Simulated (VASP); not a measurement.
Rh:

```
Rh
1.0
     2.73098    0.00000    0.00000
    -1.36549    2.36510    0.00000
     0.00000    0.00000    4.42849
Rh
2
Direct
  0.66667 0.33333 0.75000
  0.33333 0.66667 0.25000
```

This isn't the form of Rh at room conditions, which is fcc.

| Quantity | Value |
| --- | --- |
| Program | VASP 6.6.1 |
| Task | relaxation of cell and atoms |
| Functional | PBEsol |
| Potentials or basis | VASP PAW PBE potentials, release 64 (Rh_pv) |
| Cutoff | 600 eV |
| k mesh | 13 × 13 × 7 |
| Occupations | methfessel-paxton, width 0.15 eV |
| Spin | no spin polarisation |

At the start: pressure -14.0 GPa; volume 14.30 Å³/atom.

Problem. Where does the relaxation end?

Solution. Over 9 steps the energy falls by 35.1 meV/atom and the volume is 13.54 Å³/atom (-5.3 %); space group P6_3/mmc (No. 194, to 0.1 Å) before and after.

The path:
| step | energy change (eV) | largest force (eV/Å) | pressure (GPa) | volume (Å³) |
| --- | --- | --- | --- | --- |
| 1 | 0.0000 | 0.0000 | -14.03 | 28.60 |
| 2 | 0.4319 | 0.0000 | 54.66 | 23.73 |
| 3 | -0.0700 | 0.0000 | -0.84 | 27.16 |
| 4 | -0.0701 | 0.0000 | -0.08 | 27.09 |
| 5 | -0.0701 | 0.0000 | 0.25 | 27.06 |
| 6 | -0.0701 | 0.0000 | -0.61 | 27.13 |
| 7 | -0.0702 | 0.0000 | -0.14 | 27.10 |
| 8 | -0.0702 | 0.0000 | -0.10 | 27.10 |
| 9 | -0.0702 | 0.0000 | 0.00 | 27.08 |

Final structure:
```
Rh
1.0
     2.68470    0.00000    0.00000
    -1.34235    2.32502    0.00000
     0.00000    0.00000    4.33886
Rh
2
Direct
  0.66667 0.33333 0.75000
  0.33333 0.66667 0.25000
```

Caveat: the PAW data sets were made with another functional, which shifts forces and pressure a little.

Cost: the PBEsol cell relaxation behind this (2 atoms in its input) took 5.2 min (wall time) on one MPI rank of Intel Xeon Platinum 8488C (Sapphire Rapids). The command was `mpirun -np 1 vasp_std > vasp.out`. The host was shared, so the time is rough.
